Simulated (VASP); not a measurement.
# WSe2 in VASP: further runs

WSe2 is run at these levels: PBE+D3(BJ); tasks: single point.

All numbers are computed with VASP 6.6.1; they aren't measurements. Logs are shortened: lines on timing, memory, paths and dates and some standing lists are left out, and cuts for length are marked.

## Step 1: The cell of the first run

The cell holds a slab with vacuum, 6 atoms: a = 3.286 Å, b = 3.286 Å, c = 24.237 Å, α = 90.00°, β = 90.00°, γ = 120.00°.

## Step 2: Single point, PBE+D3(BJ) (layers slid over each other)

File INCAR:

```
  PREC = Accurate
  ENCUT = 400
  EDIFF = 1E-6
  ISMEAR = 0
  SIGMA = 0.05
  LREAL = F
  LASPH = T
  NELM = 120
  ALGO = Normal
  ISIF = 2
  LWAVE = F
  LCHARG = F
  LDIPOL = T
  IDIPOL = 3
  DIPOL = 0.5 0.5 0.388
  GGA = PE
  IVDW = 12
  NBANDS = 35
  GGA_COMPAT = F
  NELMDL = -8
```

File KPOINTS:

```
Automatic mesh
0
Gamma
  9 9 1
```

File POSCAR:

```
WSe2
1.0
    3.2857533156      0.0000000000      0.0000000000
   -1.6428766578      2.8455458419      0.0000000000
    0.0000000000      0.0000000000     24.2374187520
W Se
2 4
Direct
    0.0000000000      0.0000000000      0.2551573149
    1.0000000000      1.0000000000      0.5212215126
    0.3333333333      0.6666666667      0.3246512946
    0.3333333333      0.6666666667      0.1856633351
    0.6666666667      0.3333333333      0.5907154924
    0.6666666667      0.3333333333      0.4517275329
```

Potentials or basis: VASP PAW PBE potentials, release 64 (W_sv, Se).

Run with:

```sh
cat potpaw_PBE.64/W_sv/POTCAR potpaw_PBE.64/Se/POTCAR > POTCAR
mpirun -np 1 vasp_std > vasp.out
```

OUTCAR:

```text
PREC = Accurate
   ENCUT = 400
   EDIFF = 1E-6
   ISMEAR = 0
   LREAL = F
   LASPH = T
   NELM = 120
   ISIF = 2
   GGA = PE
   IVDW = 12
   NELMDL = -8
 IVDW          = 12

 ion  position               nearest neighbor table
   1  0.000  0.000  0.255-   3 2.54   3 2.54   3 2.54   4 2.54   4 2.54   4 2.54
   2  0.000  0.000  0.521-   6 2.54   6 2.54   6 2.54   5 2.54   5 2.54   5 2.54
   3  0.333  0.667  0.325-   1 2.54   1 2.54   1 2.54
   4  0.333  0.667  0.186-   1 2.54   1 2.54   1 2.54
   5  0.667  0.333  0.591-   2 2.54   2 2.54   2 2.54
   6  0.667  0.333  0.452-   2 2.54   2 2.54   2 2.54

  LATTYP: Found a hexagonal cell.
 ALAT       =     3.2857533156
 C/A-ratio  =     7.3765180840

  Lattice vectors:

 A1 = (   3.2857533156,   0.0000000000,   0.0000000000)
 A2 = (  -1.6428766578,   2.8455458419,   0.0000000000)
 A3 = (   0.0000000000,   0.0000000000,  24.2374187520)

Analysis of symmetry for initial positions (statically):
=====================================================================
 Subroutine PRICEL returns:
 Original cell was already a primitive cell.

 Routine SETGRP: Setting up the symmetry group for a
 hexagonal supercell.

 Subroutine GETGRP returns: Found 12 space group operations
 (whereof  6 operations were pure point group operations)
 out of a pool of 24 trial point group operations.

The static configuration has the point symmetry C_3v.
 The point group associated with its full space group is D_3d.

Analysis of symmetry for dynamics (positions and initial velocities):
=====================================================================
 Subroutine PRICEL returns:
 Original cell was already a primitive cell.

 Routine SETGRP: Setting up the symmetry group for a
 hexagonal supercell.

 Subroutine GETGRP returns: Found 12 space group operations
 (whereof  6 operations were pure point group operations)
 out of a pool of 24 trial point group operations.

The dynamic configuration has the point symmetry C_3v.
 The point group associated with its full space group is D_3d.

 Subroutine INISYM returns: Found 12 space group operations
 (whereof  6 operations are pure point group operations),
 and found     1 'primitive' translations

----------------------------------------------------------------------------------------

                                     Primitive cell

  volume of cell :     226.6141

  direct lattice vectors                    reciprocal lattice vectors
     3.285753316  0.000000000  0.000000000     0.304344211  0.175713212  0.000000000
    -1.642876658  2.845545842  0.000000000     0.000000000  0.351426424  0.000000000
[... 93 lines left out ...]
   EMIN   =  10.00;   EMAX   =-10.00  energy-range for DOS
   EFERMI =   0.00;   METHOD = LEGACY
   ISMEAR =     0;   SIGMA  =   0.05  broadening in eV -4-tet -1-fermi 0-gaus
   EFERMI_NEDOS =   21; number of points for ismear=-14 and -15
   IALGO  =     38    algorithm
   IMIX   =      4    mixing-type and parameters
     AMIX     =   0.40;   BMIX     =  1.00
     AMIX_MAG =   1.60;   BMIX_MAG =  1.00
  volume/ion in A,a.u.               =      37.77       254.88
  Fermi-wavevector in a.u.,A,eV,Ry     =   1.002260  1.893996 13.667388  1.004525
  Thomas-Fermi vector in A             =   2.134735
   LORBIT       =      0    0 simple, 1 ext, 2 COOP (PROOUT), +10 PAW based schemes
   GGA     = PE    functional components
   LHFCALC =     F    Hartree Fock is set to
   AEXX    =    0.0000 exact exchange contribution
   IVDW    =    12    specifies the selected vdW correction
   LEPSILON=     F    determine dielectric tensor
   LRPA    =     F    only Hartree local field effects (RPA)
 non-spin polarized calculation
 Gauss-broadening in eV      SIGMA  =   0.05
  energy-cutoff  :      400.00
  volume of cell :      226.61
 maximum number of plane-waves:      4183
 NGX is ok and might be reduce to    24
   NGX = 11   NGY = 11   NGZ = 79

 dipolmoment           0.000000      0.000000      0.000056 electrons x Angstroem

 number of electron      51.9999993 magnetization

 dipolmoment           0.000000      0.000000     -0.000002 electrons x Angstroem

 Free energy of the ion-electron system (eV)
  ---------------------------------------------------
  ext. energy  EPLUGINS =         0.00000000
  ---------------------------------------------------
  free energy    TOTEN  =       -43.13499185 eV

  energy without entropy =      -43.13499185  energy(sigma->0) =      -43.13499185

 E-fermi :   1.3876     XC(G=0):  -6.2005

 val. band max:        0.9921662180   @ k =   0.0000   0.0000   0.0000
 cond. band min:       2.4114043600   @ k =   0.2222   0.1111   0.0000
 fundamental gap:      1.4192381420
 Fermi energy:         1.3876438472

 k-point     1 :       0.0000    0.0000    0.0000
  band No.  band energies     occupation
      1     -73.1796      2.00000
      2     -73.1796      2.00000
      3     -37.4260      2.00000
      4     -37.4260      2.00000
      5     -37.2906      2.00000
      6     -37.2906      2.00000
[... 445 lines left out ...]
     34       5.8395      0.00000
     35       5.9637      0.00000

------------------------ aborting loop because EDIFF is reached ----------------------------------------

 vacuum level on the upper side and lower side of the slab       (xc-potential included)        -0.150        -0.150

 Edisp (eV)   -2.40944

 E8    (eV) :    -1.1078

  FORCE on cell =-STRESS in cart. coord.  units (eV):
  Direction    XX          YY          ZZ          XY          YZ          ZX
  --------------------------------------------------------------------------------------
  -------------------------------------------------------------------------------------
  Total       0.14709     0.14709     0.15597     0.00000    -0.00000     0.00000
  in kB       1.03997     1.03997     1.10271     0.00000    -0.00000     0.00000
  external pressure =        1.06 kB  Pullay stress =        0.00 kB

 VOLUME and BASIS-vectors are now :
 -----------------------------------------------------------------------------
  energy-cutoff  :      400.00
  volume of cell :      226.61
      direct lattice vectors                 reciprocal lattice vectors
     3.285753316  0.000000000  0.000000000     0.304344211  0.175713212  0.000000000
    -1.642876658  2.845545842  0.000000000     0.000000000  0.351426424  0.000000000
     0.000000000  0.000000000 24.237418752     0.000000000  0.000000000  0.041258519

 POSITION                                       TOTAL-FORCE (eV/Angst)
 -----------------------------------------------------------------------------------
      0.00000      0.00000      6.18435        -0.000000      0.000000      0.052315
      0.00000      0.00000     12.63306         0.000000     -0.000000     -0.052315
     -0.00000      1.89703      7.86871         0.000000      0.000000     -0.030668
     -0.00000      1.89703      4.50000         0.000000      0.000000     -0.048385
      1.64288      0.94852     14.31742         0.000000     -0.000000      0.048385
      1.64288      0.94852     10.94871        -0.000000     -0.000000      0.030668
 -----------------------------------------------------------------------------------
    total drift:                                0.000000      0.000000     -0.000042

  FREE ENERGIE OF THE ION-ELECTRON SYSTEM (eV)
  ---------------------------------------------------
  free  energy   TOTEN  =       -45.5444305641 eV

  energy  without entropy=      -45.5444305641  energy(sigma->0) =      -45.54443056

 vacuum level on the upper side and lower side of the slab         5.814         5.815
```

stdout:

```text
POSCAR found type information on POSCAR W Se
 POSCAR found :  2 types and       6 ions
 scaLAPACK will be used
 LDA part: xc-table for (Slater+PW92), standard interpolation
 POSCAR, INCAR and KPOINTS ok, starting setup
 FFT: planning ... GRIDC
 FFT: planning ... GRID_SOFT
 FFT: planning ... GRID
 WAVECAR not read
 entering main loop
```

It took 1.8 min on 1 thread of Intel Xeon 8481C, shared host; peak memory 0.31 GiB.

Results:

* Free energy: -45.5444 eV
* Largest force: 0.052 eV/Å
* Band gap on the k mesh: 1.42 eV (least direct gap 1.66 eV)
* Dispersion energy per atom: -0.402 eV

Forces on the atoms (eV/Å):
```
W    0.000  0.000  0.052
W    0.000  0.000 -0.052
Se   0.000  0.000 -0.031
Se   0.000  0.000 -0.048
Se   0.000  0.000  0.048
Se   0.000  0.000  0.031
```

Levels at points of the mesh, in eV from the valence-band top:
```tsv
k point	band 23	band 24	band 25	band 26	band 27	band 28	band 29	band 30
(0.00, 0.00, 0.00)	-1.31	-1.31	-0.74	0.00	2.76	2.76	2.89	2.89
```

Caveat: the cell differs from its parent crystal (layers slid over each other); spin-orbit coupling is left out, which moves the levels of the heavy elements.

## Step 3: Single point, PBE+D3(BJ) (layers slid over each other)

File INCAR:

```
PREC = Accurate
ENCUT = 400
EDIFF = 1E-6
ISMEAR = 0
SIGMA = 0.05
LREAL = F
LASPH = T
NELM = 120
ALGO = Normal
ISIF = 2
LWAVE = F
LCHARG = T
LDIPOL = T
IDIPOL = 3
DIPOL = 0.5 0.5 0.399
GGA = PE
IVDW = 12
LELF = T
LVHAR = T
LVACPOTAV = T
NBANDS = 35
GGA_COMPAT = F
NELMDL = -8
```

File KPOINTS:

```
regular mesh
0
Gamma
  9 9 1
```

File POSCAR:

```
WSe2
1.0
    3.2857533156      0.0000000000      0.0000000000
   -1.6428766578      2.8455458419      0.0000000000
    0.0000000000      0.0000000000     24.2374187520
W Se
2 4
Direct
    0.0000000000      0.0000000000      0.2551573149
    1.3333333333      0.6666666667      0.5430885276
    0.3333333333      0.6666666667      0.3246512946
    0.3333333333      0.6666666667      0.1856633351
    1.0000000000      0.0000000000      0.6125825074
    1.0000000000      0.0000000000      0.4735945479
```

Potentials or basis: VASP PAW PBE potentials, release 64 (W_sv, Se).

Run with:

```sh
cat potpaw_PBE.64/W_sv/POTCAR potpaw_PBE.64/Se/POTCAR > POTCAR
mpirun -np 1 vasp_std > vasp.out
```

Run time: 2.2 min. Hardware: 1 thread of AMD EPYC (Zen 3), shared host; peak memory 0.27 GiB.

The run converged. Its results:

| Item | Value |
| --- | --- |
| Free energy | -45.5216 eV |
| Largest force | 0.149 eV/Å |
| Band gap on the k mesh | 1.54 eV (least direct gap 1.64 eV) |
| Dispersion energy per atom | -0.384 eV |

Forces in eV/Å, atoms in the order of the input:
```
W    0.000  0.000  0.036
W    0.000  0.000 -0.036
Se   0.000  0.000  0.149
Se   0.000  0.000 -0.042
Se   0.000  0.000  0.042
Se   0.000  0.000 -0.149
```

Levels at points of the mesh, in eV from the valence-band top:
```tsv
k point	band 22	band 23	band 24	band 25	band 26	band 27	band 28	band 29	band 30	band 31
(0.00, 0.00, 0.00)	-1.20	-1.19	-1.19	-0.59	-0.16	2.96	2.96	2.97	2.97	3.10
```

Caveat: the cell differs from its parent crystal (layers slid over each other); spin-orbit coupling is left out, which moves the levels of the heavy elements.

[end of part 1 of 2]
